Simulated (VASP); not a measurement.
A run of VASP 6.6.1:

Contents of INCAR:

```
SYSTEM = Sb3Se2
PREC = Accurate
ENCUT = 500
EDIFF = 1E-7
ISMEAR = 0
SIGMA = 0.2
LREAL = .False.
LASPH = .True.
NELM = 120
ALGO = Normal
ISIF = 3
LWAVE = .False.
LCHARG = .False.
GGA = PE
IBRION = 2
NSW = 36
EDIFFG = -0.08
GGA_COMPAT = .False.
NELMIN = 4
```

The input KPOINTS:

```
Automatic mesh
0
Gamma
  4 4 3
  0 0 0
```

File POSCAR:

```
Sb3Se2
1.0
    5.0886597400      0.0000000000      0.0000000000
   -2.5443298700      4.4069086100      0.0000000000
    0.0000000000      0.0000000000      6.4544524200
Sb Se
3 2
Direct
    0.0000000000      0.0000000000      0.0000000000
    0.3333333300      0.6666666700      0.5000000000
    0.6666666700      0.3333333300      0.5000000000
    0.0000000000      0.0000000000      0.6585321900
    0.0000000000      0.0000000000      0.3414678100
```

Potentials or basis: VASP PAW PBE potentials, release 64 (Sb, Se).

Run with:

```bash
$ cat potpaw_PBE.64/Sb/POTCAR potpaw_PBE.64/Se/POTCAR > POTCAR
$ mpirun -np 1 vasp_std > vasp.out
```

Hardware: 1 thread of Intel(R) Xeon(R) Processor (Emerald Rapids), on a shared host.

Task: Estimate the wall time of this run.

Result: Wall time 6.9 min on 1 thread of Intel(R) Xeon(R) Processor (Emerald Rapids), with other jobs on the host, peak memory 0.27 GiB. Counts: scf iterations 196, k points 8, ion steps 19.
